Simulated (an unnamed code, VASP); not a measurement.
## One calculation of WSe2, two programs

INCAR

```
PREC = Accurate
ENCUT = 520
EDIFF = 1E-7
ISMEAR = 0
SIGMA = 0.05
LREAL = False
LASPH = True
NELM = 60
ALGO = Normal
ISIF = 2
LWAVE = False
LCHARG = False
GGA = PS
NBANDS = 20
```

Contents of KPOINTS:

```
regular mesh
0
Gamma
  12 12 2
```

The input POSCAR:

```
WSe2
1.0
    3.3179375931      0.0000000000      0.0000000000
   -1.6589687966      2.8303169701      0.0000000000
    0.0000000000      0.0000000000     16.6581424200
W Se
1 2
Direct
    0.0000000000      0.0000000000      0.0000000000
    0.3333333333      0.6666666667      0.0997865200
    0.3333333333      0.6666666667      0.9002134800
```

Input for the unnamed code:

```yaml
crystal:
  lattice:
    - [3.3179375931, 0.0, 0.0]
    - [-1.6589687966, 2.8303169701, 0.0]
    - [0.0, 0.0, 16.65814242]
  atoms:
    - { symbol: W, position: [0.0, 0.0, 0.0] }
    - { symbol: Se, position: [0.3333333333, 0.6666666667, 0.09978652] }
    - { symbol: Se, position: [0.3333333333, 0.6666666667, 0.90021348] }
basis:
  ecutwfc: 420
kpoints:
  mp_grid: { grid: [12, 12, 2] }
hamiltonian:
  xc: pbesol
scf:
  occupations: { method: gaussian, width: 0.05 }
output:
  forces: true
  stress: true
  eigenvalues: true
```

Change from the starting cell: strain -0.0150 x Voigt [0, 1, 0, 0, 0, 0], atoms carried along.

Alike in both runs: task single point; functional PBEsol; k mesh 12 × 12 × 2; occupations gaussian, width 0.05 eV; no spin polarisation.

```csv
,VASP,unnamed code
version,VASP 6.6.1,unnamed code
potentials or method,"VASP PAW PBE potentials, release 64 (W_sv, Se)","scalar-relativistic, plane waves, PAW"
plane-wave cutoff (eV),520,420
valence electrons in the cell,26,46
```

```tsv
	VASP	unnamed code	unnamed code less VASP
gap on the k mesh at the Fermi level (eV)	1.59	1.60	+0.003
least direct gap on the mesh (eV)	1.59	1.60	+0.003
rms of the force components (eV/Å)	0.065	0.050	-0.0157
```

VASP's potentials were made for PBE, not for PBEsol. Atom by atom the forces differ by 0.029 eV/Å (rms over components). With one functional, cell and mesh, what is left measures potentials, basis and numerics. VASP's potentials hold 26 valence electrons a cell and the unnamed code's 46, so a difference there can come from the potentials and not from the codes.

Spin-orbit coupling is off throughout.

Cost of the runs:

- unnamed code: 46 s of wall time on 1 thread of an Intel Xeon at 2.5 GHz (Skylake/Cascade Lake), started by `dft run input.yaml --threads 1 --pin off --max-ram 2560MiB --backend cpu --events-out ev --progress --plain --runs-dir out`.

Each run was timed once on a shared host, so it is rough. A time includes anything else that the run computed. The unnamed code was a development build.
